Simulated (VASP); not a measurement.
# CuO (zincblende type) (I-4m2) in VASP: electric field gradients with PBE

Aim: the electric field gradients of CuO (zincblende type) with PBE.

Everything below comes from runs of VASP 6.6.1. Logs are shortened: lines on timing, memory, paths and dates and some standing lists are left out, and cuts for length are marked.

## Step 1: The cell of the first run

It takes space group I-4m2 (No. 119, tetragonal). The conventional cell has a = 3.295 Å, b = 3.295 Å, c = 4.524 Å, α = 90.00°, β = 90.00°, γ = 90.00°. Within 2.6 Å of Cu (site symmetry -4m2) lie 4 O at 2.00 Å. O (site symmetry -4m2) has 4 Cu at 2.00 Å within 2.6 Å.

## Step 2: Electric field gradients, PBE (x and y stretched by +3 %, z held)

The input, INCAR:

```
SYSTEM = CuO
  PREC = Accurate
  ENCUT = 520
  EDIFF = 1E-8
  ISMEAR = -1
  SIGMA = 0.05
  LREAL = .FALSE.
  LASPH = .TRUE.
  NELM = 60
  ALGO = Normal
  ISIF = 2
  LWAVE = .FALSE.
  LCHARG = .FALSE.
  GGA = PE
  LEFG = .TRUE.
  NBANDS = 16
```

The input, KPOINTS:

```
regular mesh
0
G
  16 16 16
  0 0 0
```

The input, POSCAR:

```
CuO
1.0
    0.0000000000      2.3296556555      2.2618016073
    2.3296556555      0.0000000000      2.2618016073
    2.3296556555      2.3296556555      0.0000000000
Cu O
1 1
Direct
    0.0000000000      0.0000000000      0.0000000000
    0.2500000000      0.2500000000      0.2500000000
```

Potentials or basis: VASP PAW PBE potentials, release 64 (Cu, O).

Run with:

```console
> cat potpaw_PBE.64/Cu/POTCAR potpaw_PBE.64/O/POTCAR > POTCAR
> mpirun -np 1 vasp_std > vasp.out
```

OUTCAR:

```text
SYSTEM = CuO
   PREC = Accurate
   ENCUT = 520
   EDIFF = 1E-8
   ISMEAR = -1
   LREAL = .FALSE.
   LASPH = .TRUE.
   NELM = 60
   ISIF = 2
   GGA = PE

 ion  position               nearest neighbor table
   1  0.000  0.000  0.000-   2 2.00   2 2.00   2 2.00   2 2.00
   2  0.250  0.250  0.250-   1 2.00   1 2.00   1 2.00   1 2.00

  LATTYP: Found a body centered tetragonal cell.
 ALAT       =     3.2946306237
 C/A-ratio  =     1.3730228761

  Lattice vectors:

 A1 = (   0.0000000000,  -2.3296556555,  -2.2618016073)
 A2 = (   0.0000000000,   2.3296556555,  -2.2618016073)
 A3 = (   2.3296556555,   0.0000000000,   2.2618016073)

Analysis of symmetry for initial positions (statically):
=====================================================================
 Subroutine PRICEL returns:
 Original cell was already a primitive cell.

 Routine SETGRP: Setting up the symmetry group for a
 body centered tetragonal supercell.

 Subroutine GETGRP returns: Found  8 space group operations
 (whereof  8 operations were pure point group operations)
 out of a pool of 16 trial point group operations.

The static configuration has the point symmetry D_2d.

Analysis of symmetry for dynamics (positions and initial velocities):
=====================================================================
 Subroutine PRICEL returns:
 Original cell was already a primitive cell.

 Routine SETGRP: Setting up the symmetry group for a
 body centered tetragonal supercell.

 Subroutine GETGRP returns: Found  8 space group operations
 (whereof  8 operations were pure point group operations)
 out of a pool of 16 trial point group operations.

The dynamic configuration has the point symmetry D_2d.

 Subroutine INISYM returns: Found  8 space group operations
 (whereof  8 operations are pure point group operations),
 and found     1 'primitive' translations

----------------------------------------------------------------------------------------

                                     Primitive cell

  volume of cell :      24.5509

  direct lattice vectors                    reciprocal lattice vectors
     0.000000000  2.329655655  2.261801607    -0.214623993  0.214623993  0.221062713
     2.329655655  0.000000000  2.261801607     0.214623993 -0.214623993  0.221062713
     2.329655655  2.329655655  0.000000000     0.214623993  0.214623993 -0.221062713

  length of vectors
     3.247005079  3.247005079  3.294630624     0.375493862  0.375493862  0.375493862

  position of ions in fractional coordinates (direct lattice)
     0.000000000  0.000000000  0.000000000
     0.250000000  0.250000000  0.250000000

  ion indices of the primitive-cell ions
   primitive index   ion index
                 1           1
                 2           2

----------------------------------------------------------------------------------------

 KPOINTS: regular mesh

Automatic generation of k-mesh.
 Grid dimensions read from file:
 generate k-points for:   16   16   16

 Generating k-lattice:

  Cartesian coordinates                     Fractional coordinates (reciprocal lattice)
    -0.013414000  0.013414000  0.013816420     0.062500000  0.000000000  0.000000000
     0.013414000 -0.013414000  0.013816420     0.000000000  0.062500000  0.000000000
     0.013414000  0.013414000 -0.013816420     0.000000000  0.000000000  0.062500000

  Length of vectors
     0.023468366  0.023468366  0.023468366

  Shift w.r.t. Gamma in fractional coordinates (k-lattice)
     0.000000000  0.000000000  0.000000000

 Subroutine IBZKPT returns following result:
 ===========================================

 Found    349 irreducible k-points:

 Following reciprocal coordinates:
            Coordinates               Weight
  0.000000  0.000000  0.000000      1.000000
  0.062500  0.000000  0.000000      8.000000
  0.125000  0.000000  0.000000      8.000000
  0.187500  0.000000  0.000000      8.000000
  0.250000  0.000000  0.000000      8.000000
  0.312500  0.000000  0.000000      8.000000
[... 16 lines left out ...]
 -0.125000  0.062500  0.000000      8.000000
 -0.062500  0.062500  0.000000      4.000000
 [... further k-points ...]
   k-points           NKPTS =    349   k-points in BZ     NKDIM =    349   number of bands    NBANDS=     16
   number of dos      NEDOS =    301   number of ions     NIONS =      2
   total plane-waves  NPLWV =  16128
   dimension x,y,z NGX =    24 NGY =   24 NGZ =   28
   dimension x,y,z NGXF=    48 NGYF=   48 NGZF=   56
   ions per type =               1   1
   NGX,Y,Z   is equivalent  to a cutoff of  12.29, 12.29, 14.13 a.u.
   NGXF,Y,Z  is equivalent  to a cutoff of  24.58, 24.58, 28.26 a.u.
 SYSTEM =  CuO
   PREC   = accura    normal or accurate (medium, high low for compatibility)
   ISTART =      0    job   : 0-new  1-cont  2-samecut
   ICHARG =      2    charge: 1-file 2-atom 10-const
   ISPIN  =      1    spin polarized calculation?
   LNONCOLLINEAR =      F non collinear calculations
   LSORBIT =      F    spin-orbit coupling
   LASPH  =      T    aspherical Exc in radial PAW
   ENCUT  =  520.0 eV  38.22 Ry    6.18 a.u.   6.04  6.04  6.13*2*pi/ulx,y,z
   NELM   =     60;   NELMIN=  2; NELMDL= -5     # of ELM steps
   EDIFF  = 0.1E-07   stopping-criterion for ELM
   LREAL  =      F    real-space projection
   EDIFFG = 0.1E-06   stopping-criterion for IOM
   NSW    =      0    number of steps for IOM
   IBRION =     -1    ionic relax: 0-MD 1-quasi-New 2-CG
   NFREE  =      0    steps in history (QN), initial steepest desc. (CG)
   ISIF   =      2    stress and relaxation
   ISYM   =      2    0-nonsym 1-usesym 2-fastsym
   POTIM  = 0.5000    time-step for ionic-motion
   TEBEG  =    0.0;   TEEND  =   0.0 temperature during run
   PSTRESS=    0.0 pullay stress
   NELECT =      17.0000    total number of electrons
   NUPDOWN=      -1.0000    fix difference up-down
   EMIN   =  10.00;   EMAX   =-10.00  energy-range for DOS
   EFERMI =   0.00;   METHOD = LEGACY
   ISMEAR =    -1;   SIGMA  =   0.05  broadening in eV -4-tet -1-fermi 0-gaus
   EFERMI_NEDOS =   21; number of points for ismear=-14 and -15
   IALGO  =     38    algorithm
   IMIX   =      4    mixing-type and parameters
     AMIX     =   0.40;   BMIX     =  1.00
     AMIX_MAG =   1.60;   BMIX_MAG =  1.00
  volume/ion in A,a.u.               =      12.28        82.84
  Fermi-wavevector in a.u.,A,eV,Ry     =   1.448333  2.736953 28.540520  2.097669
  Thomas-Fermi vector in A             =   2.566186
   LORBIT       =      0    0 simple, 1 ext, 2 COOP (PROOUT), +10 PAW based schemes
   GGA     = PE    functional components
   LHFCALC =     F    Hartree Fock is set to
   AEXX    =    0.0000 exact exchange contribution
   IVDW    =     0    specifies the selected vdW correction
   LEPSILON=     F    determine dielectric tensor
   LRPA    =     F    only Hartree local field effects (RPA)
 non-spin polarized calculation
  energy-cutoff  :      520.00
  volume of cell :       24.55
 maximum number of plane-waves:       676
   NGX = 13   NGY = 13   NGZ = 13

 number of electron      17.0000004 magnetization

 Free energy of the ion-electron system (eV)
  ---------------------------------------------------
  ext. energy  EPLUGINS =         0.00000000
  ---------------------------------------------------
  free energy    TOTEN  =        -9.53970068 eV

  energy without entropy =       -9.51749150  energy(sigma->0) =       -9.52859609

 E-fermi :   3.3470     XC(G=0): -10.7172

 val. band max:        3.3468993766   @ k =   0.4375   0.1875   0.0625
 cond. band min:       3.3482839100   @ k =  -0.0625   0.1250   0.0625
 fundamental gap:      0.0013845334
 Fermi energy:         3.3470043940

 k-point     1 :       0.0000    0.0000    0.0000
  band No.  band energies     occupation
      1     -15.1017      2.00000
      2      -1.1750      2.00000
      3      -1.1750      2.00000
      4      -1.1370      2.00000
      5       1.4215      2.00000
      6       1.4846      2.00000
[... 8 lines left out ...]
     15      23.6917      0.00000
     16      23.8621      0.00000
[... 419 lines left out ...]
 k-point    24 :      -0.0625    0.0625    0.0000
  band No.  band energies     occupation
      1     -15.0485      2.00000
      2      -1.3230      2.00000
      3      -1.1484      2.00000
      4      -1.1056      2.00000
      5       1.4017      2.00000
      6       1.4843      2.00000
[... 8 lines left out ...]
     15      22.4011      0.00000
     16      24.6261      0.00000

 [... further k-points ...]

------------------------ aborting loop because EDIFF is reached ----------------------------------------

  FORCE on cell =-STRESS in cart. coord.  units (eV):
  Direction    XX          YY          ZZ          XY          YZ          ZX
  --------------------------------------------------------------------------------------
  -------------------------------------------------------------------------------------
  Total       -1.0478272     -1.0478272     -0.9340627      0.0000000      0.0000000     -0.0000000
  in kB      -68.3804998    -68.3804998    -60.9563055      0.0000000      0.0000000     -0.0000000
  external PRESSURE =     -65.9057684 kB  Pullay stress =       0.0000000 kB

 VOLUME and BASIS-vectors are now :
 -----------------------------------------------------------------------------
  energy-cutoff  :      520.00
  volume of cell :       24.55
      direct lattice vectors                 reciprocal lattice vectors
     0.000000000  2.329655655  2.261801607    -0.214623993  0.214623993  0.221062713
     2.329655655  0.000000000  2.261801607     0.214623993 -0.214623993  0.221062713
     2.329655655  2.329655655  0.000000000     0.214623993  0.214623993 -0.221062713

 POSITION                                       TOTAL-FORCE (eV/Angst)
 -----------------------------------------------------------------------------------
      0.00000      0.00000      0.00000        -0.000000     -0.000000      0.000000
      1.16483      1.16483      1.13090         0.000000      0.000000     -0.000000
 -----------------------------------------------------------------------------------
    total drift:                               -0.000009     -0.000009     -0.000005

  FREE ENERGIE OF THE ION-ELECTRON SYSTEM (eV)
  ---------------------------------------------------
  free  energy   TOTEN  =        -9.5397006774 eV

  energy  without entropy=       -9.5174914979  energy(sigma->0) =       -9.52859609

 Electric field gradients (V/A^2)
---------------------------------------------------------------------
 ion       V_xx      V_yy      V_zz      V_xy      V_xz      V_yz
---------------------------------------------------------------------
   1       1.673     1.673    -3.346    -0.000    -0.002    -0.002
   2       0.786     0.786    -1.572     0.001     0.004     0.004
---------------------------------------------------------------------

 Electric field gradients after diagonalization (V/A^2)
 (convention: |V_zz| > |V_xx| > |V_yy|)
----------------------------------------------------------------------
 ion       V_xx      V_yy      V_zz     asymmetry (V_yy - V_xx)/ V_zz
----------------------------------------------------------------------
   1       1.673     1.673    -3.346       0.000
   2       0.787     0.786    -1.572       0.001
----------------------------------------------------------------------

           NMR quadrupolar parameters

 Cq : quadrupolar parameter    Cq=e*Q*V_zz/h
 eta: asymmetry parameters     (V_yy - V_xx)/ V_zz
 Q  : nuclear electric quadrupole moment in mb (millibarn)
----------------------------------------------------------------------
 ion       Cq(MHz)       eta       Q (mb)
----------------------------------------------------------------------
   1      -0.008       0.000       1.000
   2      -0.004       0.001       1.000
----------------------------------------------------------------------
```

It took 3.5 min on 1 thread of Intel Xeon Platinum 8259CL at 2.50GHz (Skylake/Cascade Lake), shared host; peak memory 0.25 GiB.

What came out:

| Quantity | Value |
| --- | --- |
| Free energy | -9.5397 eV |
| Pressure | -6.6 GPa |
| Band gap on the k mesh | zero (an odd number of electrons rules out a gap without spin polarisation) |
| Largest electric field gradient by atom | Cu -3.3; O -1.6 V/Å² |

Electric field gradients, principal values (V/Å²):
```
atom  least  middle  greatest (by size)
1 Cu  1.673   1.673              -3.346
 2 O  0.786   0.787              -1.572
```

Caveat: the cell differs from its parent crystal (x and y stretched by +3 %, z held); the cell stands under tension; without QUAD_EFG the Cq values of the log hold for a quadrupole moment of 1 mb, not for the nuclei; an odd number of electrons without spin polarisation forces a metal; a magnetic or distorted state may lie lower; semilocal functionals often make such compounds metallic where correlation or magnetic order opens a gap, which also shifts bond lengths.
